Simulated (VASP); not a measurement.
Set up this calculation in VASP 6.6.1, as the native input.

* Task: single point
* Functional: PBE
* Dispersion: D3(BJ)
* Potentials or basis: VASP PAW PBE potentials, release 64 (S, Hf_pv)
* Cutoff: 400 eV
* k mesh: 12 × 12 × 1
* Occupations: gaussian, width 0.04 eV
* Spin: no spin polarisation
* Dipole correction: yes
* Further INCAR settings: ALGO = Normal; EDIFF = 1e-06; NBANDS = 18; NELMDL = -8

The structure of HfS2 lies in POSCAR:

```
HfS2
1.0
    3.6331510434      0.0000000000      0.0000000000
   -1.8165755217      3.1464010994      0.0000000000
    0.0000000000      0.0000000000     23.9800000000
S Hf
2 1
Direct
    0.3333333333      0.6666666667      0.3193824522
    0.6666666667      0.3333333333      0.4400411744
    0.0000000000      0.0000000000      0.3797687933
```

One way to write it, as run:

INCAR

```
PREC = Accurate ; ENCUT = 400
EDIFF = 1E-6 ; ISMEAR = 0
SIGMA = 0.04 ; LREAL = False
LASPH = True ; NELM = 120
ALGO = Normal ; ISIF = 2
LWAVE = False ; LCHARG = False
LDIPOL = True ; IDIPOL = 3
DIPOL = 0.5 0.5 0.380 ; GGA = PE
IVDW = 12 ; NBANDS = 18
GGA_COMPAT = False ; NELMDL = -8
```

KPOINTS

```
Automatic mesh
0
Gamma
  12 12 1
```

Potentials or basis: VASP PAW PBE potentials, release 64 (S, Hf_pv).

The run is started by

```sh
$ cat potpaw_PBE.64/S/POTCAR potpaw_PBE.64/Hf_pv/POTCAR > POTCAR
$ mpirun -np 1 vasp_std > vasp.out
```

It gave:

```
Largest force              : 0.051 eV/Å
Band gap on the k mesh     : 1.28 eV (least direct gap 2.08 eV)
Dispersion energy per atom : -0.227 eV
```

Caveat: spin-orbit coupling is left out, which moves the levels of the heavy elements.

Wall time 2.7 min on 1 thread of Intel Xeon 8481C, with other jobs on the host, peak memory 0.29 GiB.
